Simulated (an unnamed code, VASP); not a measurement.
Two plane-wave programs on WSeS

The input INCAR:

```
  ALGO = Normal
  DIPOL = 0.5 0.5 0.391
  EDIFF = 1E-6
  ENCUT = 400
  GGA = PE
  GGA_COMPAT = False
  IDIPOL = 3
  ISIF = 2
  ISMEAR = 0
  IVDW = 12
  LASPH = True
  LCHARG = False
  LDIPOL = True
  LREAL = False
  LWAVE = False
  NBANDS = 35
  NELM = 120
  NELMDL = -8
  PREC = Accurate
  SIGMA = 0.05
```

The input KPOINTS:

```
k-points
0
Gamma
  9 9 1
```

POSCAR

```
WSeS
1.0
    3.2215140544      0.0000000000      0.0000000000
   -1.6107570272      2.7899130098      0.0000000000
    0.0000000000      0.0000000000     24.0220193920
W S Se
2 2 2
Direct
    0.0000000000      0.0000000000      0.2588655007
    1.3333333333      1.6666666667      0.5286600417
    0.3333333333      0.6666666667      0.3230789872
    1.0000000000      1.0000000000      0.5928735282
    0.3333333333      0.6666666667      0.1873281312
    1.0000000000      1.0000000000      0.4571226722
```

Input for the unnamed code:

```yaml
crystal:
  lattice:
    - [3.2215140544, 0.0, 0.0]
    - [-1.6107570272, 2.7899130098, 0.0]
    - [0.0, 0.0, 24.022019392]
  atoms:
    - { symbol: W, position: [0.0, 0.0, 0.2588655007] }
    - { symbol: S, position: [0.3333333333, 0.6666666667, 0.3230789872] }
    - { symbol: Se, position: [0.3333333333, 0.6666666667, 0.1873281312] }
    - { symbol: W, position: [1.3333333333, 1.6666666667, 0.5286600417] }
    - { symbol: S, position: [1.0, 1.0, 0.5928735282] }
    - { symbol: Se, position: [1.0, 1.0, 0.4571226722] }
basis:
  ecutwfc: 420
kpoints:
  mp_grid: { grid: [9, 9, 1] }
hamiltonian:
  xc: pbe
  dispersion: d3bj
scf:
  occupations: { method: gaussian, width: 0.05 }
output:
  forces: true
  eigenvalues: true
efield:
  axis: 3
  dipole_correction: true
  ramp_width: 0.04
```

Alike in both runs: task single point; functional PBE; dispersion D3(BJ); k mesh 9 × 9 × 1; occupations gaussian, width 0.05 eV; no spin polarisation.

```csv
,VASP,unnamed code
version,VASP 6.6.1,unnamed code
potentials or method,"VASP PAW PBE potentials, release 64 (W_sv, S, Se), cutoff 400 eV","scalar-relativistic, plane waves, PAW"
valence electrons in the cell,52,72
```

|  | VASP | unnamed code | unnamed code less VASP |
| --- | --- | --- | --- |
| gap on the k mesh at the Fermi level (eV) | 1.17 | 1.14 | -0.029 |
| least direct gap on the mesh (eV) | 1.18 | 1.15 | -0.027 |
| rms of the force components (eV/Å) | 0.033 | 0.020 | -0.0122 |

VASP's potentials hold 52 valence electrons a cell and the unnamed code's 72, so a difference there can come from the potentials and not from the codes.

Spin-orbit coupling is off throughout.

Cost of the runs:

- unnamed code: 6.6 s of wall time on 1 thread of an Intel Xeon 6975P-C (Granite Rapids), started by `dft run input.yaml --threads 1 --pin off --max-ram 3072MiB --backend cpu --events-out ev --progress --plain --runs-dir out`.

Each run was timed once on a shared host, so it is rough. A run may also have computed things that aren't shown. The unnamed code was a development build.
